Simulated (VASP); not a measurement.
Write the native input for VASP 6.6.1 that does the following.

* Task: single point
* Functional: PBE
* Potentials or basis: VASP PAW PBE potentials, release 64 (Ge_d, W_sv)
* Cutoff: 520 eV
* k mesh: 12 × 12 × 6
* Occupations: gaussian, width 0.1 eV
* Spin: no spin polarisation
* Dipole correction: no
* Further INCAR settings: ALGO = Normal; EDIFF = 1e-06; NBANDS = 36

The structure of GeW lies in POSCAR:

```
GeW
1.0
    3.2945678574      0.0000000000      0.0000000000
    0.0000000000      3.2945678574      0.0000000000
    0.0000000000      0.0000000000      5.9024139781
Ge W
2 2
Direct
    0.5000000000      0.0000000000      0.3602554844
    0.0000000000      0.5000000000      0.6397445156
    0.5000000000      0.0000000000      0.8602569872
    0.0000000000      0.5000000000      0.1397430128
```

The input as run:

INCAR

```
SYSTEM = GeW
PREC = Accurate ; ENCUT = 520
EDIFF = 1E-6 ; ISMEAR = 0
SIGMA = 0.1 ; LREAL = .FALSE.
LASPH = .TRUE. ; NELM = 60
ALGO = Normal ; ISIF = 2
LWAVE = .FALSE. ; LCHARG = .FALSE.
GGA = PE ; NBANDS = 36
```

KPOINTS

```
regular mesh
0
G
  12 12 6
  0 0 0
```

Potentials or basis: VASP PAW PBE potentials, release 64 (Ge_d, W_sv).

Run with:

```bash
$ cat potpaw_PBE.64/Ge_d/POTCAR potpaw_PBE.64/W_sv/POTCAR > POTCAR
$ mpirun -np 1 vasp_std > vasp.out
```

Results of the run:

```json
{
  "Pressure": "-5.0 GPa",
  "Largest force": "0.006 eV/Å",
  "Band gap on the k mesh": "zero (bands 28 and 29 overlap by 0.50 eV)"
}
```

Caveat: the cell stands under tension; spin-orbit coupling is left out, which moves the levels of the heavy elements.

Run time: 110 s on 1 thread of AMD EPYC 9R45 96-Core Processor (Zen 5), on a shared host, peak memory 0.31 GiB.
